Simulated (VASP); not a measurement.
# Au16C (a cell with a defect) in VASP: relaxation of the atoms with PBE

Aim: the relaxation of the atoms of Au16C (a cell with a defect) with PBE.

All numbers are computed with VASP 6.6.1; they aren't measurements. Logs are shortened: lines on timing, memory, paths and dates and some standing lists are left out, and cuts for length are marked.

### 1 The cell of the first run

The cell holds a defect, 17 atoms: a = 7.347 Å, b = 7.347 Å, c = 7.347 Å, α = 109.47°, β = 109.47°, γ = 109.47°.

### 2 Relaxation of the atoms, PBE

Contents of INCAR:

```
SYSTEM = Au16C
PREC = Accurate
ENCUT = 520
EDIFF = 1E-7
ISMEAR = -1
SIGMA = 1.0
LREAL = .FALSE.
LASPH = .TRUE.
NELM = 120
ALGO = Normal
ISIF = 2
LWAVE = .FALSE.
LCHARG = .FALSE.
GGA = PE
IBRION = 2
NSW = 90
EDIFFG = -0.02
GGA_COMPAT = .FALSE.
NELMIN = 4
KPAR = 4
```

Contents of KPOINTS:

```
regular mesh
0
G
  3 3 3
  0 0 0
```

Contents of POSCAR:

```
Au16C
1.0
   -4.2416461500      4.2416461500      4.2416461500
    4.2416461500     -4.2416461500      4.2416461500
    4.2416461500      4.2416461500     -4.2416461500
Au C
16 1
Direct
    0.0000000000      0.0000000000      0.0000000000
    0.0000000000      0.2500000000      0.7500000000
    0.0000000000      0.5000000000      0.5000000000
    0.0000000000      0.7500000000      0.2500000000
    0.2500000000      0.0000000000      0.7500000000
    0.2500000000      0.2500000000      0.5000000000
    0.2500000000      0.5000000000      0.2500000000
    0.2500000000      0.7500000000      0.0000000000
    0.5000000000      0.0000000000      0.5000000000
    0.5000000000      0.2500000000      0.2500000000
    0.5000000000      0.5000000000      0.0000000000
    0.5000000000      0.7500000000      0.7500000000
    0.7500000000      0.0000000000      0.2500000000
    0.7500000000      0.2500000000      0.0000000000
    0.7500000000      0.5000000000      0.7500000000
    0.7500000000      0.7500000000      0.5000000000
    0.5000000000      0.5000000000      0.5000000000
```

Potentials or basis: VASP PAW PBE potentials, release 64 (Au, C).

Command:

```bash
cat potpaw_PBE.64/Au/POTCAR potpaw_PBE.64/C/POTCAR > POTCAR
mpirun -np 4 vasp_std > vasp.out
```

OUTCAR:

```text
SYSTEM = Au16C
   PREC = Accurate
   ENCUT = 520
   EDIFF = 1E-7
   ISMEAR = -1
   LREAL = .FALSE.
   LASPH = .TRUE.
   NELM = 120
   ISIF = 2
   GGA = PE
   IBRION = 2
   NSW = 90
   EDIFFG = -0.02
   NELMIN = 4

 ion  position               nearest neighbor table
   1  0.000  0.000  0.000-   7 3.00  10 3.00  15 3.00  12 3.00   2 3.00   8 3.00   4 3.00  13 3.00
                            14 3.00  16 3.00   5 3.00   6 3.00
   2  0.000  0.250  0.750-   8 3.00  11 3.00  16 3.00   9 3.00   7 3.00   1 3.00   3 3.00  14 3.00
                            15 3.00  13 3.00   5 3.00   6 3.00
   3  0.000  0.500  0.500-   5 3.00  12 3.00  13 3.00  10 3.00   7 3.00   8 3.00   4 3.00  15 3.00
                            16 3.00  14 3.00   2 3.00   6 3.00
   4  0.000  0.750  0.250-   6 3.00   9 3.00  14 3.00  11 3.00   7 3.00   8 3.00   3 3.00  13 3.00
                            16 3.00  15 3.00   5 3.00   1 3.00
   5  0.250  0.000  0.750-  11 3.00  14 3.00   3 3.00  16 3.00   9 3.00  10 3.00   1 3.00  12 3.00
                             2 3.00   4 3.00   6 3.00   8 3.00
   6  0.250  0.250  0.500-  17 2.12  15 3.00  12 3.00   4 3.00  13 3.00  10 3.00  11 3.00   2 3.00
                             3 3.00   5 3.00   1 3.00   7 3.00   9 3.00
   7  0.250  0.500  0.250-  17 2.12  16 3.00   9 3.00   1 3.00  14 3.00  10 3.00  11 3.00  12 3.00
                             4 3.00   6 3.00   2 3.00   8 3.00   3 3.00
   8  0.250  0.750  0.000-  10 3.00  13 3.00   2 3.00  15 3.00   9 3.00   1 3.00  11 3.00  12 3.00
                             4 3.00   3 3.00   5 3.00   7 3.00
   9  0.500  0.000  0.500-   2 3.00  15 3.00   7 3.00   4 3.00  12 3.00  13 3.00  14 3.00   5 3.00
                            16 3.00   8 3.00   6 3.00  10 3.00
  10  0.500  0.250  0.250-  17 2.12  16 3.00   3 3.00   8 3.00   1 3.00  13 3.00  14 3.00  15 3.00
                             6 3.00   7 3.00   5 3.00   9 3.00  11 3.00
  11  0.500  0.500  0.000-   4 3.00  13 3.00   5 3.00   2 3.00  12 3.00   7 3.00  14 3.00  15 3.00
                            16 3.00   6 3.00   8 3.00  10 3.00
  12  0.500  0.750  0.750-  17 2.12  14 3.00   1 3.00   6 3.00   3 3.00  13 3.00   5 3.00  15 3.00
                            16 3.00   8 3.00   7 3.00   9 3.00  11 3.00
  13  0.750  0.000  0.250-   3 3.00   6 3.00  11 3.00   8 3.00   2 3.00   9 3.00  10 3.00  14 3.00
                            16 3.00  12 3.00   1 3.00   4 3.00
  14  0.750  0.250  0.000-   4 3.00   7 3.00  12 3.00   5 3.00   2 3.00  10 3.00  11 3.00  13 3.00
                            15 3.00   9 3.00   3 3.00   1 3.00
  15  0.750  0.500  0.750-  17 2.12   8 3.00   1 3.00   9 3.00   6 3.00  11 3.00  12 3.00  14 3.00
                            16 3.00   3 3.00  10 3.00   4 3.00   2 3.00
  16  0.750  0.750  0.500-  17 2.12   5 3.00   2 3.00  10 3.00   7 3.00   9 3.00  12 3.00  13 3.00
                            15 3.00   3 3.00  11 3.00   4 3.00   1 3.00
  17  0.500  0.500  0.500-   6 2.12   7 2.12  10 2.12  12 2.12  15 2.12  16 2.12

  LATTYP: Found a body centered cubic cell.
 ALAT       =     8.4832923000

  Lattice vectors:

 A1 = (  -4.2416461500,   4.2416461500,   4.2416461500)
 A2 = (   4.2416461500,  -4.2416461500,   4.2416461500)
 A3 = (   4.2416461500,   4.2416461500,  -4.2416461500)

Analysis of symmetry for initial positions (statically):
[... 156 lines left out ...]
     AMIX_MAG =   1.60;   BMIX_MAG =  1.00
  volume/ion in A,a.u.               =      17.96       121.17
  Fermi-wavevector in a.u.,A,eV,Ry     =   1.372813  2.594240 25.641733  1.884614
  Thomas-Fermi vector in A             =   2.498386
   LORBIT       =      0    0 simple, 1 ext, 2 COOP (PROOUT), +10 PAW based schemes
   GGA     = PE    functional components
   LHFCALC =     F    Hartree Fock is set to
   AEXX    =    0.0000 exact exchange contribution
   IVDW    =     0    specifies the selected vdW correction
   LEPSILON=     F    determine dielectric tensor
   LRPA    =     F    only Hartree local field effects (RPA)
 conjugate gradient relaxation of ions
 non-spin polarized calculation
  energy-cutoff  :      520.00
  volume of cell :      305.26
 maximum number of plane-waves:      8247
 NGX is ok and might be reduce to    54

--------------------------------------- Ionic step        1  -------------------------------------------

 number of electron     179.9999980 magnetization

 Free energy of the ion-electron system (eV)
  ---------------------------------------------------
  ext. energy  EPLUGINS =         0.00000000
  ---------------------------------------------------
  free energy    TOTEN  =       -68.37885111 eV

  energy without entropy =      -39.60737973  energy(sigma->0) =      -53.99311542

------------------------ aborting loop because EDIFF is reached ----------------------------------------

  FORCE on cell =-STRESS in cart. coord.  units (eV):
  Direction    XX          YY          ZZ          XY          YZ          ZX
  --------------------------------------------------------------------------------------
  -------------------------------------------------------------------------------------
  Total        9.1196216      9.1196216      9.1196216     -0.0000000     -0.0000000      0.0000000
  in kB       47.8656657     47.8656657     47.8656657     -0.0000000     -0.0000000      0.0000000
  external PRESSURE =      47.8656657 kB  Pullay stress =       0.0000000 kB
[... 140 lines left out ...]
--------------------------------------- Ionic step        4  -------------------------------------------

 number of electron     179.9999990 magnetization

 Free energy of the ion-electron system (eV)
  ---------------------------------------------------
  ext. energy  EPLUGINS =         0.00000000
  ---------------------------------------------------
  free energy    TOTEN  =       -68.92896186 eV

  energy without entropy =      -39.70877015  energy(sigma->0) =      -54.31886600

 E-fermi :   8.5975     XC(G=0): -12.2179

 val. band max:        8.5216576371   @ k =  -0.3333   0.3333   0.3333
 cond. band min:       8.6791592014   @ k =   0.3333   0.0000   0.0000
 fundamental gap:      0.1575015643
 Fermi energy:         8.5974591024

 k-point     1 :       0.0000    0.0000    0.0000
  band No.  band energies     occupation
      1      -3.7928      1.99999
      2      -0.3635      1.99974
      3       1.5341      1.99829
      4       1.5341      1.99829
      5       1.5341      1.99829
      6       1.7744      1.99783
[... 409 lines left out ...]
    101      11.5609      0.09821
    102      11.9734      0.06611
 [bands above 102 left out]

------------------------ aborting loop because EDIFF is reached ----------------------------------------

  FORCE on cell =-STRESS in cart. coord.  units (eV):
  Direction    XX          YY          ZZ          XY          YZ          ZX
  --------------------------------------------------------------------------------------
  -------------------------------------------------------------------------------------
  Total        6.4460017      6.4460017      6.4460017      0.0000000      0.0000000      0.0000000
  in kB       33.8327809     33.8327809     33.8327809      0.0000000      0.0000000      0.0000000
  external PRESSURE =      33.8327809 kB  Pullay stress =       0.0000000 kB
[... 32 lines left out ...]
  FREE ENERGIE OF THE ION-ELECTRON SYSTEM (eV)
  ---------------------------------------------------
  free  energy   TOTEN  =       -68.9289618565 eV

  energy  without entropy=      -39.7087701492  energy(sigma->0) =      -54.31886600

 reached required accuracy - stopping structural energy minimisation
```

OSZICAR:

```text
N       E                     dE             d eps       ncg     rms          rms(c)
DAV:   1     0.124904534149E+04    0.12490E+04   -0.91815E+04   864   0.161E+03
DAV:   2    -0.209420076050E+02   -0.12700E+04   -0.12125E+04   920   0.361E+02
DAV:   3    -0.753883605541E+02   -0.54446E+02   -0.51931E+02   968   0.668E+01
[... 87 lines left out ...]
DAV:   4    -0.689289621756E+02    0.14226E-04   -0.72943E-05   884   0.225E-02    0.184E-02
DAV:   5    -0.689289625356E+02   -0.35997E-06   -0.65305E-06   944   0.116E-02    0.588E-03
DAV:   6    -0.689289621571E+02    0.37842E-06   -0.76426E-07   916   0.313E-03    0.321E-03
DAV:   7    -0.689289618521E+02    0.30502E-06   -0.14397E-06   880   0.276E-03    0.383E-04
DAV:   8    -0.689289618565E+02   -0.43656E-08   -0.13746E-07   460   0.734E-04
   4 F= -.68928962E+02 E0= -.54318866E+02  d E =-.550111E+00
```

CONTCAR:

```text
Au16C
   1.00000000000000
    -4.2416461500000002    4.2416461500000002    4.2416461500000002
     4.2416461500000002   -4.2416461500000002    4.2416461500000002
     4.2416461500000002    4.2416461500000002   -4.2416461500000002
  Au              C
    16     1
Direct
     0.0000000000000000    0.0000000000000000    0.0000000000000000
     0.0000000000000000    0.2500000000000000    0.7500000000000000
     0.0000000000000000    0.5000000000000000    0.5000000000000000
     0.0000000000000000    0.7500000000000000    0.2500000000000000
     0.2500000000000000    0.0000000000000000    0.7500000000000000
     0.2355887864788973    0.2355887864788973    0.5000000000000000
[... 9 lines left out ...]
     0.7644112135211028    0.7644112135211028    0.5000000000000000
     0.5000000000000000    0.5000000000000000    0.5000000000000000

  0.00000000E+00  0.00000000E+00  0.00000000E+00
  0.00000000E+00  0.00000000E+00  0.00000000E+00
  0.00000000E+00  0.00000000E+00  0.00000000E+00
  0.00000000E+00  0.00000000E+00  0.00000000E+00
  0.00000000E+00  0.00000000E+00  0.00000000E+00
  0.00000000E+00  0.00000000E+00  0.00000000E+00
[... 9 lines left out ...]
  0.00000000E+00  0.00000000E+00  0.00000000E+00
  0.00000000E+00  0.00000000E+00  0.00000000E+00
```

It took 5.8 min on 4 MPI ranks of Intel Xeon Platinum 8375C at 2.90GHz (Ice Lake), shared host; peak memory 0.52 GiB.

Results:

- Free energy: -68.9290 eV
- Energy gained by relaxing: 32.4 meV/atom
- Ionic steps: 4
- Pressure after relaxing: 3.4 GPa
- Band gap on the k mesh: zero (bands 90 and 91 overlap by 0.56 eV)

Forces on the atoms (eV/Å):
```
Au   0.000  0.000  0.000
Au   0.000  0.000  0.000
Au   0.000  0.000  0.000
Au   0.000  0.000  0.000
Au   0.000  0.000  0.000
Au   0.000  0.000  0.002
Au   0.000  0.002  0.000
Au   0.000  0.000  0.000
Au   0.000  0.000  0.000
Au   0.002  0.000  0.000
Au   0.000  0.000  0.000
Au  -0.002  0.000  0.000
Au   0.000  0.000  0.000
Au   0.000  0.000  0.000
Au   0.000 -0.002  0.000
Au   0.000  0.000 -0.002
C    0.000  0.000  0.000
```

Step by step:
```csv
step,energy change (eV),largest force (eV/Å),pressure (GPa)
1,0.0000,1.6437,4.79
2,-0.4898,0.4833,3.58
3,-0.5498,0.0307,3.38
4,-0.5501,0.0022,3.38
```

Final structure:
```
Au C
1.0
    -4.24165    4.24165    4.24165
     4.24165   -4.24165    4.24165
     4.24165    4.24165   -4.24165
Au C
16 1
Cartesian
  0.0000 0.0000 0.0000
  4.2416 2.1208 -2.1208
  4.2416 0.0000 0.0000
  4.2416 -2.1208 2.1208
  2.1208 4.2416 -2.1208
  2.1208 2.1208 -0.1223
  2.1208 -0.1223 2.1208
  2.1208 -2.1208 4.2416
  0.0000 4.2416 0.0000
  -0.1223 2.1208 2.1208
  0.0000 0.0000 4.2416
  4.3639 2.1208 2.1208
  -2.1208 4.2416 2.1208
  -2.1208 2.1208 4.2416
  2.1208 4.3639 2.1208
  2.1208 2.1208 4.3639
  2.1208 2.1208 2.1208
```

Levels at points of the mesh, in eV from the Fermi level:
| k point | band 88 | band 89 | band 90 | band 91 | band 92 | band 93 | band 94 | band 95 |
| --- | --- | --- | --- | --- | --- | --- | --- | --- |
| (0.00, 0.00, 0.00) | -1.22 | -1.22 | -1.22 | -1.13 | -1.13 | -1.13 | 0.10 | 0.10 |

Caveat: so wide a smearing shifts energies and pressures; spin-orbit coupling is left out, which moves the levels of the heavy elements.

The gap in the log of VASP goes by the Fermi energy; the results here count the filled bands.